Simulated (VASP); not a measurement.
# Hf7O16 (a cell with a defect) in VASP: a series of runs, part 2 of 2

VASP 6.6.1. The steps go on from the part before.

## 4. Single point, PBE

INCAR reads:

```
ALGO     = Normal         # electronic algorithm
EDIFF    = 1E-6           # SCF threshold, eV
ENCUT    = 520            # plane-wave cutoff, eV
GGA      = PE             # functional
GGA_COMPAT= F            
ISIF     = 2              # what is computed and relaxed
ISMEAR   = -1             # smearing method
LASPH    = T              # aspherical terms in the spheres
LCHARG   = T              # write CHGCAR
LELF     = T              # ELF
LREAL    = F              # projectors in reciprocal space
LVHAR    = T            
LWAVE    = F              # write WAVECAR
NBANDS   = 100            # bands
NELECT   = 170.0        
NELM     = 120            # most SCF steps
PREC     = Accurate       # precision mode
SIGMA    = 0.01           # smearing width, eV
```

KPOINTS reads:

```
k-points
0
Gamma
  1 1 1
```

POSCAR reads:

```
Hf7O16
1.0
    0.0000000000      5.0697034800      5.1017273300
    5.2943205200      0.0000000000      5.1017273300
    5.2943205200      5.0697034800      0.0000000000
Hf O
7 16
Direct
    0.2420411789      0.0252108540      0.0084083800
    0.2919698450      0.4656494376      0.9930554086
    0.7836785792      0.9813567544      0.4779103925
    0.2304212572      0.0234941162      0.4948781640
    0.7173521962      0.5450257365      0.0077063826
    0.2423906061      0.4920130101      0.4779509315
    0.7704690708      0.9994710722      0.9526816094
    0.0082453401      0.3048045147      0.0898757832
    0.5296482511      0.8880662860      0.5212339201
    0.3505254566      0.4024146265      0.7275143186
    0.9172673318      0.9537080031      0.1632491168
    0.1603975107      0.3693309176      0.3346075739
    0.5852993355      0.9178868413      0.8322518149
    0.3510501658      0.6625737827      0.1026292277
    0.8656366914      0.1186021115      0.6081629163
    0.1588804520      0.8446561286      0.3918647762
    0.6311492164      0.3432190080      0.9365270849
    0.4039681052      0.0884225769      0.1350166719
    0.9066620904      0.6110095724      0.6746925256
    0.1637979152      0.1662159980      0.7248430118
    0.7287603491      0.6905899085      0.1650211152
    0.1146630495      0.7803028521      0.8307796216
    0.5751945385      0.3005706114      0.3550425096
```

Potentials or basis: VASP PAW PBE potentials, release 64 (Hf_pv, O).

Launch:

```
> cat potpaw_PBE.64/Hf_pv/POTCAR potpaw_PBE.64/O/POTCAR > POTCAR
> mpirun -np 1 vasp_gam > vasp.out
```

OUTCAR:

```text
EDIFF = 1E-6
   ENCUT = 520
   GGA = PE
   ISIF = 2
   ISMEAR = -1
   LASPH = T
   LREAL = F
   NELECT = 170.0
   NELM = 120
   PREC = Accurate

 ion  position               nearest neighbor table
   1  0.242  0.025  0.008-  20 2.01   8 2.07  13 2.10  18 2.11  14 2.18  11 2.24  16 2.30  10 2.68
                             2 3.37   3 3.41   5 3.50   4 3.52   7 3.54   6 3.61   6 3.63   7 3.71
   2  0.292  0.466  0.993-  22 2.03  10 2.03  12 2.04  17 2.04  18 2.25  14 2.25   8 2.48   1 3.37
                             4 3.42   5 3.44   7 3.48   6 3.49   4 3.82   5 3.83   6 3.86   7 3.87
   3  0.784  0.981  0.478-  23 2.05   9 2.09  15 2.10  11 2.10  13 2.19  16 2.24  19 2.25   1 3.41
[... 344 lines left out ...]
  in kB      192.6400934    176.9689413    198.7806890      5.0702011      5.2018165     -0.4869574
  external PRESSURE =     189.4632412 kB  Pullay stress =       0.0000000 kB

 VOLUME and BASIS-vectors are now :
 -----------------------------------------------------------------------------
  energy-cutoff  :      520.00
  volume of cell :      273.87
      direct lattice vectors                 reciprocal lattice vectors
     0.000000000  5.069703480  5.101727330    -0.094440825  0.098625097  0.098006022
     5.294320520  0.000000000  5.101727330     0.094440825 -0.098625097  0.098006022
     5.294320520  5.069703480  0.000000000     0.094440825  0.098625097 -0.098006022

 POSITION                                       TOTAL-FORCE (eV/Angst)
 -----------------------------------------------------------------------------------
      0.17799      1.26971      1.36345         0.033370      0.022131      0.020098
      7.72285      6.51470      3.86517        -0.035544      0.034042     -0.022417
      7.72583      6.39588      9.00473         0.009346     -0.003199     -0.040619
      2.74443      3.67705      1.29541         0.056256     -0.020330      0.002628
      2.92634      3.67583      6.44031         0.019405     -0.003646     -0.005753
      5.13530      3.65192      3.74673        -0.036896      0.012089     -0.038898
[... 15 lines left out ...]
      8.52959      4.79311      4.56587         0.000800      0.020748      0.011282
      3.47103      4.71603      4.46791         0.017080      0.002996     -0.009525
 -----------------------------------------------------------------------------------
    total drift:                                0.000349     -0.000232     -0.000414

  FREE ENERGIE OF THE ION-ELECTRON SYSTEM (eV)
  ---------------------------------------------------
  free  energy   TOTEN  =      -207.3180437677 eV

  energy  without entropy=     -207.3180437677  energy(sigma->0) =     -207.31804377
```

stdout:

```text
POSCAR found type information on POSCAR HfO
 POSCAR found :  2 types and      23 ions
 scaLAPACK will be used
 -----------------------------------------------------------------------------
|                                                                             |
|                                                                             |
|     You have a (more or less) 'large supercell' and for larger cells it     |
|     might be more efficient to use real-space projection operators.         |
|     Therefore, try LREAL= Auto in the INCAR file.                           |
|     Mind: For very accurate calculation, you might also keep the            |
|     reciprocal projection scheme (i.e. LREAL=.FALSE.).                      |
|                                                                             |
 -----------------------------------------------------------------------------

 LDA part: xc-table for (Slater+PW92), standard interpolation
 POSCAR, INCAR and KPOINTS ok, starting setup
 FFT: planning ... GRIDC
 FFT: planning ... GRID_SOFT
 FFT: planning ... GRID
 WAVECAR not read
 entering main loop
 the old and the new charge density differ
 old charge density:   166.00000 new  170.00000
    0.149E+02
```

Wall time 97 s (1 thread of Intel Xeon 8481C, shared host); peak memory 0.39 GiB.

What came out:

```
Free energy   : -207.3180 eV
Largest force : 0.157 eV/Å
```

Forces in eV/Å, atoms in the order of the input:
```
Hf   0.033  0.022  0.020
Hf  -0.036  0.034 -0.022
Hf   0.009 -0.003 -0.041
Hf   0.056 -0.020  0.003
Hf   0.019 -0.004 -0.006
Hf  -0.037  0.012 -0.039
Hf  -0.029  0.009 -0.039
O   -0.068 -0.045 -0.003
O    0.070 -0.068  0.051
O    0.066 -0.050 -0.026
O    0.041 -0.024  0.015
O   -0.072  0.085  0.069
O    0.011  0.024 -0.009
O   -0.001  0.042  0.017
O   -0.079  0.085 -0.071
O    0.024 -0.022 -0.009
O    0.045 -0.009 -0.051
O    0.008 -0.057 -0.008
O    0.034  0.018  0.057
O   -0.030  0.064  0.028
O   -0.085 -0.116  0.062
O    0.001  0.021  0.011
O    0.017  0.003 -0.010
```

Caveat: the k points lie up to 1.06 Å⁻¹ apart, too coarse for converged energies, forces and pressures; the cell carries a net charge on a neutralising background, which shifts energy and pressure; the cell is charged against a uniform background, so pressure and absolute levels hang on convention.
